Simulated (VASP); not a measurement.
The system is TmHgCl.

```xyz
3
Lattice="3.6712 0.0000 0.0000 0.0000 3.6712 0.0000 0.0000 0.0000 6.5104" Properties=species:S:1:pos:R:3 pbc="T T T"
Tm    0.0000    0.0000    0.0000
Hg    1.8356    1.8356    3.2552
Cl    1.8356    1.8356    0.0000
```

The cell was built from a structure type or drawn by symmetry, and may not be a known phase.

```yaml
Program: VASP 6.6.1
Task: relaxation of cell and atoms
Functional: PBE
Potentials_or_basis: VASP PAW PBE potentials, release 64 (Tm_3, Hg, Cl), 4f in core
Cutoff: 500 eV
k_mesh: 12 × 12 × 8
Occupations: gaussian, width 0.1 eV
Spin: no spin polarisation
```

At the start: pressure 0.1 GPa; volume 29.25 Å³/atom.

**Question.** How do energy, volume and symmetry change on relaxing?

**Answer.** Over 5 steps the energy falls by 4.1 meV/atom and the volume is 28.68 Å³/atom (-2.0 %); space group P4/mmm (No. 123, to 0.1 Å) before and after.

The path:
| step | energy change (eV) | largest force (eV/Å) | pressure (GPa) | volume (Å³) |
| --- | --- | --- | --- | --- |
| 1 | 0.0000 | 0.0000 | 0.08 | 87.75 |
| 2 | -0.0078 | 0.0000 | -0.38 | 87.93 |
| 3 | -0.0085 | 0.0000 | -0.55 | 87.99 |
| 4 | -0.0117 | 0.0000 | -0.21 | 86.70 |
| 5 | -0.0122 | 0.0000 | -0.03 | 86.03 |

Final structure:
```yaml
crystal:
  lattice:
    - [3.69061, 0.00000, 0.00000]
    - [0.00000, 3.69061, 0.00000]
    - [0.00000, 0.00000, 6.31641]
  atoms:
    - { symbol: Tm, position: [0.00000, 0.00000, 0.00000] }
    - { symbol: Hg, position: [0.50000, 0.50000, 0.50000] }
    - { symbol: Cl, position: [0.50000, 0.50000, 0.00000] }
```

Caveat: the run has no spin polarisation.

Cost: the PBE cell relaxation behind this (3 atoms in its input) took 6.1 min (wall time) on one MPI rank of AMD EPYC 9R45 (Zen 5). Launch command: `mpirun -np 1 vasp_std > vasp.out`. The host was shared with other jobs, which can slow a run.
